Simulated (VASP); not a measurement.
Wanted: the native input for a VASP 6.6.1 run.

| Property | Result |
| --- | --- |
| Task | single point |
| Functional | PBE |
| Potentials or basis | VASP PAW PBE potentials, release 64 (Co, Si) |
| Cutoff | 520 eV |
| k mesh | 14 × 14 × 14 |
| Occupations | gaussian, width 0.1 eV |
| Spin | no spin polarisation |
| Dipole correction | no |
| k mesh for the DOS | 21 × 21 × 21 |
| Occupations for the DOS | tetrahedron |
| Further INCAR settings | ALGO = Normal; EDIFF = 1e-06; NBANDS = 16 |

Crystal: CoSi2.

```
CELL_PARAMETERS angstrom
0.00000 2.68017 2.68017
2.68017 0.00000 2.68017
2.68017 2.68017 0.00000
ATOMIC_POSITIONS crystal
Co 0.00000 0.00000 0.00000
Si 0.25000 0.25000 0.25000
Si 0.75000 0.75000 0.75000
```

One way to write it, as run:

POSCAR

```
CoSi2
1.0
    0.0000000000      2.6801658904      2.6801658904
    2.6801658904      0.0000000000      2.6801658904
    2.6801658904      2.6801658904      0.0000000000
Co Si
1 2
Direct
    0.0000000000      0.0000000000      0.0000000000
    0.2500000000      0.2500000000      0.2500000000
    0.7500000000      0.7500000000      0.7500000000
```

INCAR.step1

```
SYSTEM = CoSi2
PREC     = Accurate       ! precision mode
ENCUT    = 520            ! plane-wave cutoff, eV
EDIFF    = 1E-6           ! SCF threshold, eV
ISMEAR   = 0              ! smearing method
SIGMA    = 0.1            ! smearing width, eV
LREAL    = .False.        ! projectors in reciprocal space
LASPH    = .True.         ! aspherical terms in the spheres
NELM     = 120            ! most SCF steps
ALGO     = Normal         ! electronic algorithm
ISIF     = 2              ! what is computed and relaxed
LWAVE    = .False.        ! write WAVECAR
LCHARG   = .True.         ! write CHGCAR
LMAXMIX  = 4              ! l up to which the mixer works
GGA      = PE             ! functional
NBANDS   = 16             ! bands
GGA_COMPAT= .False.      
NEDOS    = 2001           ! points of the DOS
LORBIT   = 11             ! projections on sites
```

KPOINTS.step1

```
Automatic mesh
0
Gamma
  14 14 14
  0 0 0
```

INCAR.step2

```
SYSTEM = CoSi2
PREC     = Accurate       ! precision mode
ENCUT    = 520            ! plane-wave cutoff, eV
EDIFF    = 1E-6           ! SCF threshold, eV
ISMEAR   = -5             ! smearing method
SIGMA    = 0.1            ! smearing width, eV
LREAL    = .False.        ! projectors in reciprocal space
LASPH    = .True.         ! aspherical terms in the spheres
NELM     = 120            ! most SCF steps
ALGO     = Normal         ! electronic algorithm
ISIF     = 2              ! what is computed and relaxed
LWAVE    = .False.        ! write WAVECAR
LCHARG   = .False.        ! write CHGCAR
LMAXMIX  = 4              ! l up to which the mixer works
GGA      = PE             ! functional
LORBIT   = 10             ! projections on sites
NBANDS   = 16             ! bands
NEDOS    = 1001           ! points of the DOS
ICHARG   = 11             ! starting density
GGA_COMPAT= .False.
```

KPOINTS.step2

```
Automatic mesh
0
Gamma
  21 21 21
  0 0 0
```

Potentials or basis: VASP PAW PBE potentials, release 64 (Co, Si).

Command:

```bash
$ cat potpaw_PBE.64/Co/POTCAR potpaw_PBE.64/Si/POTCAR > POTCAR
$ cp INCAR.step1 INCAR
$ cp KPOINTS.step1 KPOINTS
$ mpirun -np 1 vasp_std > vasp.out
$ cp INCAR.step2 INCAR
$ cp KPOINTS.step2 KPOINTS
$ mpirun -np 1 vasp_std > vasp.out
```

Results of the run:

```yaml
Valence_electrons_inside_the_program's_atomic_spheres: Co 8.85; Si 1.59
```

Caveat: an odd number of electrons without spin polarisation forces a metal; a magnetic or distorted state may lie lower.

Wall time 2.2 min on 1 thread of Intel Xeon 8481C, on a shared host, peak memory 0.29 GiB.
